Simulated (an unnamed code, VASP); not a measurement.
One calculation of B2O, two programs

Contents of INCAR:

```
ALGO = Normal
EDIFF = 1E-6
EDIFFG = -0.01
ENCUT = 600
GGA = PE
IBRION = 2
ISIF = 3
ISMEAR = 0
LASPH = True
LCHARG = False
LREAL = False
LWAVE = False
NELM = 100
NSW = 100
PREC = Accurate
SIGMA = 0.1
```

Contents of KPOINTS:

```
k-points
0
Gamma
  16 16 16
```

Contents of POSCAR:

```
B2O
1.0
    0.0000000000      2.4612918543      2.4612918543
    2.4612918543      0.0000000000      2.4612918543
    2.4612918543      2.4612918543      0.0000000000
B O
2 1
Direct
    0.2500000000      0.2500000000      0.2500000000
    0.7500000000      0.7500000000      0.7500000000
    0.0000000000      0.0000000000      0.0000000000
```

Input for the unnamed code:

```yaml
crystal:
  lattice:
    - [0.0, 2.4612918543, 2.4612918543]
    - [2.4612918543, 0.0, 2.4612918543]
    - [2.4612918543, 2.4612918543, 0.0]
  atoms:
    - { symbol: B, position: [0.25, 0.25, 0.25] }
    - { symbol: B, position: [0.75, 0.75, 0.75] }
    - { symbol: O, position: [0.0, 0.0, 0.0] }
basis:
  ecutwfc: 420
kpoints:
  mp_grid: { grid: [16, 16, 16] }
hamiltonian:
  xc: pbe
scf:
  occupations: { method: gaussian, width: 0.1 }
output:
  forces: true
  stress: true
  eigenvalues: true
  write_density: true
  write_potential: true
  elf: true
  volumetric_format: npy
relax:
  adjacent_minimum: "off"
  f_tol: 0.01
  max_steps: 80
  cell: { stress_tol: 0.05 }
```

Alike in both runs: task relaxation of cell and atoms; functional PBE; k mesh 16 × 16 × 16; occupations gaussian, width 0.1 eV; no spin polarisation.

|  | VASP | unnamed code |
| --- | --- | --- |
| version | VASP 6.6.1 | unnamed code |
| potentials or method | VASP PAW PBE potentials, release 64 (B, O) | scalar-relativistic, plane waves, PAW |
| plane-wave cutoff (eV) | 600 | 420 |
| valence electrons in the cell | 12 | 12 |

The unnamed code gave:

* gap on the k mesh at the Fermi level, each at its own relaxed structure (eV): none
* relaxed volume (Å³/atom): 10.02
* relaxed length of the cell vector where the two differ most in proportion (Å): 3.490

Q: Which values does VASP return?

A: gap on the k mesh at the Fermi level, each at its own relaxed structure (eV): none; relaxed volume (Å³/atom): 9.97; relaxed length of the cell vector where the two differ most in proportion (Å): 3.485.

A gap of «none» marks a metal or a gap that the smearing closes.

Time and hardware:

- unnamed code: 5.6 s of wall time on 1 thread of an Intel Xeon 6975P-C (Granite Rapids), started by `dft run input.yaml --threads 1 --pin off --max-ram 2560MiB --backend cpu --events-out ev --progress --plain --runs-dir out`.

Each time is that of a single run on a host shared with other jobs, which can slow it. The unnamed code's time covers its whole relaxation, of 4 steps. The unnamed code was a development build. These times show the scale of the cost.
